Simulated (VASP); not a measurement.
Input of a VASP 6.6.1 run:

File INCAR:

```
  PREC = Accurate
  ENCUT = 520
  EDIFF = 1E-6
  ISMEAR = 0
  SIGMA = 0.01
  LREAL = False
  LASPH = True
  NELM = 100
  ALGO = Normal
  ISIF = 2
  LWAVE = False
  LCHARG = False
  IBRION = 2
  NSW = 50
  EDIFFG = -0.002
```

KPOINTS

```
regular mesh
0
Gamma
  8 8 8
```

Contents of POSCAR:

```
MoS2
1.0
    1.5709602859      0.9069943440      6.0205454126
   -1.5709602859      0.9069943440      6.0205454126
    0.0000000000     -1.8139886880      6.0205454126
Mo S
1 2
Direct
    0.0000849214      0.0000849214      0.0000849214
    0.2471019553      0.2471019553      0.2471019553
    0.4198131232      0.4198131232      0.4198131232
```

Potentials or basis: VASP PAW LDA potentials, release 64 (Mo_sv, S).

Launch:

```bash
$ cat potpaw_LDA.64/Mo_sv/POTCAR potpaw_LDA.64/S/POTCAR > POTCAR
$ mpirun -np 1 vasp_std > vasp.out
```

**Question.** Estimate the energy gained by relaxing.

**Answer.** 0.9 meV/atom.

**Question.** Predict the band gap on the k mesh.

**Answer.** 0.86 eV (least direct gap 2.08 eV).

Stress tensor (GPa, compression positive):
```
-1.48  0.00  0.00
 0.00 -1.48  0.00
 0.00  0.00 -0.43
```

A k mesh can miss the band edges.

The LDA relaxation behind this (3 atoms in its input) took 6.7 min of wall time on one MPI rank of Intel Xeon 8481C. The host was shared, so the time is rough.
